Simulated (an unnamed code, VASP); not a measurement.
## Two plane-wave programs on Hf5TiN6

```
CELL_PARAMETERS angstrom
3.12860 0.00000 0.00000
-1.56430 2.70945 0.00000
0.00000 0.00000 16.20560
ATOMIC_POSITIONS crystal
Hf 0.33333 0.66667 0.16144
Hf 0.33333 0.66667 0.50000
Hf 0.33333 0.66667 0.83856
Hf 0.00000 0.00000 0.33077
Hf 0.00000 0.00000 0.66923
Ti 0.00000 0.00000 0.00000
N 0.66667 0.33333 0.92143
N 0.66667 0.33333 0.24682
N 0.66667 0.33333 0.58438
N 0.66667 0.33333 0.07857
N 0.66667 0.33333 0.41562
N 0.66667 0.33333 0.75318
```

Alike in both runs: task single point; functional PBE; k mesh 6 × 6 × 1; occupations gaussian, width 0.1 eV; collinear spin.

|  | VASP | unnamed code |
| --- | --- | --- |
| version | VASP 6.6.1 | unnamed code |
| potentials or method | VASP PAW PBE potentials, release 64 (Hf_pv, Ti_sv, N) | scalar-relativistic, plane waves, PAW |
| plane-wave cutoff (eV) | 520 | 420 |
| valence electrons in the cell | 92 | 172 |

```tsv
	VASP	unnamed code	unnamed code less VASP
gap on the k mesh at the Fermi level (eV)	none	none	-
pressure (GPa)	-2.0	-0.2	+1.86
traceless stress, the component that is largest in VASP (GPa)	1.72	1.70	-0.019
rms of the force components (eV/Å)	0.037	0.030	-0.0078
net moment per atom (μB)	0.00	0.00	0.000
```

Atom by atom the forces differ by 0.027 eV/Å (rms over components). A gap of «none» marks a metal or a gap that the smearing closes. VASP's potentials hold 92 valence electrons a cell and the unnamed code's 172, so a difference there can come from the potentials and not from the codes. The unnamed code's warnings: seeded moment not kept.

The k mesh is coarse, so the values compare programs but aren't converged. Spin-orbit coupling is off throughout.

How long it took:

- unnamed code: 10 s of wall time on 4 threads of an Intel Xeon Platinum 8259CL (Skylake/Cascade Lake), started by `dft run input.yaml --threads 4 --pin off --max-ram 8192MiB --backend cpu --events-out ev --progress --plain --runs-dir out`.

Each time is that of a single run on a shared host, so it is rough. A run may also have computed things that aren't shown. The unnamed code was a development build. These times show the scale of the cost.
